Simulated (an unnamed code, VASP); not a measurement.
**Two plane-wave programs on Pd2PtS3**

INCAR

```
PREC = Accurate
ENCUT = 600
EDIFF = 1E-7
ISMEAR = 0
SIGMA = 0.1
LREAL = False
LASPH = True
NELM = 60
ALGO = Fast
ISIF = 3
LWAVE = False
LCHARG = False
GGA = PE
IBRION = 2
NSW = 100
EDIFFG = -0.01
```

Contents of KPOINTS:

```
Automatic mesh
0
Gamma
  12 12 12
```

Contents of POSCAR:

```
Pd2PtS3
1.0
   -2.3995244245      2.3995244245      4.6227802688
    2.3995244245     -2.3995244245      4.6227802688
    2.3995244245      2.3995244245     -4.6227802688
Pd Pt S
2 1 3
Direct
    0.7500000000      0.2500000000      0.5000000000
    0.2500000000      0.7500000000      0.5000000000
    0.5000000000      0.5000000000      0.0000000000
    0.5000000000      0.0000000000      0.5000000000
    0.0000000000      0.5000000000      0.5000000000
    0.0000000000      0.0000000000      0.0000000000
```

Input for the unnamed code:

```yaml
crystal:
  lattice:
    - [-2.3995244245, 2.3995244245, 4.6227802688]
    - [2.3995244245, -2.3995244245, 4.6227802688]
    - [2.3995244245, 2.3995244245, -4.6227802688]
  atoms:
    - { symbol: Pd, position: [0.75, 0.25, 0.5] }
    - { symbol: Pd, position: [0.25, 0.75, 0.5] }
    - { symbol: Pt, position: [0.5, 0.5, 0.0] }
    - { symbol: S, position: [0.5, 0.0, 0.5] }
    - { symbol: S, position: [0.0, 0.5, 0.5] }
    - { symbol: S, position: [0.0, 0.0, 0.0] }
basis:
  ecutwfc: 420
kpoints:
  mp_grid: { grid: [12, 12, 12] }
hamiltonian:
  xc: pbe
scf:
  occupations: { method: gaussian, width: 0.1 }
output:
  forces: true
  stress: true
  eigenvalues: true
  write_density: true
  write_potential: true
  elf: true
  volumetric_format: npy
relax:
  adjacent_minimum: "off"
  f_tol: 0.01
  max_steps: 80
  cell: { stress_tol: 0.05 }
```

Alike in both runs: task relaxation of cell and atoms; functional PBE; k mesh 12 × 12 × 12; occupations gaussian, width 0.1 eV; no spin polarisation.

|  | VASP | unnamed code |
| --- | --- | --- |
| version | VASP 6.6.1 | unnamed code |
| potentials or method | VASP PAW PBE potentials, release 64 (Pd, Pt, S) | scalar-relativistic, plane waves, PAW |
| plane-wave cutoff (eV) | 600 | 420 |
| valence electrons in the cell | 48 | 72 |

```tsv
	VASP	unnamed code	unnamed code less VASP
gap on the k mesh at the Fermi level, each at its own relaxed structure (eV)	none	none	-
relaxed volume (Å³/atom)	17.74	17.76	+0.022
relaxed length of the cell vector where the two differ most in proportion (Å)	5.731	5.731	+0.0001
```

A gap of «none» marks a metal or a gap that the smearing closes. VASP's potentials hold 48 valence electrons a cell and the unnamed code's 72, so a difference there can come from the potentials and not from the codes.

Neither program's run includes spin-orbit coupling.

How long it took:

|  | unnamed code | VASP |
| --- | --- | --- |
| wall time | 191 s | not given |
| run on | 1 thread | 1 core |
| processor | Arm Neoverse V2 | virtual AMD Turin |
| launch command | `dft run input.yaml --threads 1 --pin off --max-ram 2560MiB --backend cpu --events-out ev --progress --plain --runs-dir out` | `mpirun -np 1 vasp_std > vasp.out` |

Each time is that of a single run on a shared host, so it is rough. The unnamed code's time covers its whole relaxation, of 4 steps. The unnamed code was a development build. These times show the scale of the cost.
